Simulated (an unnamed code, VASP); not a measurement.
# One calculation of CdF2, two programs

Contents of INCAR:

```
SYSTEM = CdF2
PREC = Accurate
ENCUT = 600
EDIFF = 1E-7
ISMEAR = 0
SIGMA = 0.02
LREAL = .FALSE.
LASPH = .TRUE.
NELM = 120
ALGO = Normal
ISIF = 3
LWAVE = .FALSE.
LCHARG = .FALSE.
IBRION = 2
NSW = 100
EDIFFG = -0.002
GGA_COMPAT = .FALSE.
NELMIN = 4
```

The input KPOINTS:

```
regular mesh
0
G
  8 8 8
  0 0 0
```

File POSCAR:

```
CdF2
1.0
    0.0000000000      2.7000000000      2.7000000000
    2.7000000000      0.0000000000      2.7000000000
    2.7000000000      2.7000000000      0.0000000000
Cd F
1 2
Direct
    0.0000000000      0.0000000000      0.0000000000
    0.2500000000      0.2500000000      0.2500000000
    0.7500000000      0.7500000000      0.7500000000
```

Input for the unnamed code:

```yaml
crystal:
  lattice:
    - [0.0, 2.7, 2.7]
    - [2.7, 0.0, 2.7]
    - [2.7, 2.7, 0.0]
  atoms:
    - { symbol: Cd, position: [0.0, 0.0, 0.0] }
    - { symbol: F, position: [0.25, 0.25, 0.25] }
    - { symbol: F, position: [0.75, 0.75, 0.75] }
basis:
  ecutwfc: 420
kpoints:
  mp_grid: { grid: [8, 8, 8] }
hamiltonian:
  xc: lda
  pseudopotentials: { kind: paw, paw: { folder: soft_1 } }
scf:
  occupations: { method: gaussian, width: 0.02 }
output:
  forces: true
  stress: true
  eigenvalues: true
relax:
  adjacent_minimum: "off"
  f_tol: 0.002
  max_steps: 80
  cell: { stress_tol: 0.02 }
```

Alike in both runs: task relaxation of cell and atoms; functional LDA; k mesh 8 × 8 × 8; occupations gaussian, width 0.02 eV; no spin polarisation.

```csv
,VASP,unnamed code
version,VASP 6.6.1,unnamed code
potentials or method,"VASP PAW LDA potentials, release 64 (Cd, F)","scalar-relativistic, plane waves, PAW"
plane-wave cutoff (eV),600,420
valence electrons in the cell,26,34
```

|  | VASP | unnamed code | unnamed code less VASP |
| --- | --- | --- | --- |
| gap on the k mesh at the Fermi level, each at its own relaxed structure (eV) | 2.95 | 2.99 | +0.038 |
| relaxed volume (Å³/atom) | 12.48 | 12.39 | -0.093 |
| relaxed length of the cell vector where the two differ most in proportion (Å) | 3.756 | 3.746 | -0.0094 |

The unnamed code warns that its potentials were made for another functional, while VASP's fit it. LDA's correlation is that of Perdew and Zunger in VASP and of Perdew and Wang (1992) in the unnamed code. VASP's potentials hold 26 valence electrons a cell and the unnamed code's 34, so a difference there can come from the potentials and not from the codes.

Time and hardware:

|  | unnamed code | VASP |
| --- | --- | --- |
| wall time | 4.8 s | not given |
| run on | 4 threads | 1 core |
| processor | Intel Xeon at 2.7 GHz | Intel Xeon 8259CL |
| launch command | `dft run input.yaml --threads 4 --pin off --max-ram 12288MiB --backend cpu --events-out ev --progress --plain --runs-dir out` | `mpirun -np 1 vasp_std > vasp.out` |

Each run was timed once on a shared host, so it is rough. The unnamed code's time covers its whole relaxation, of 6 steps. The unnamed code was a development build. These times show the scale of the cost.
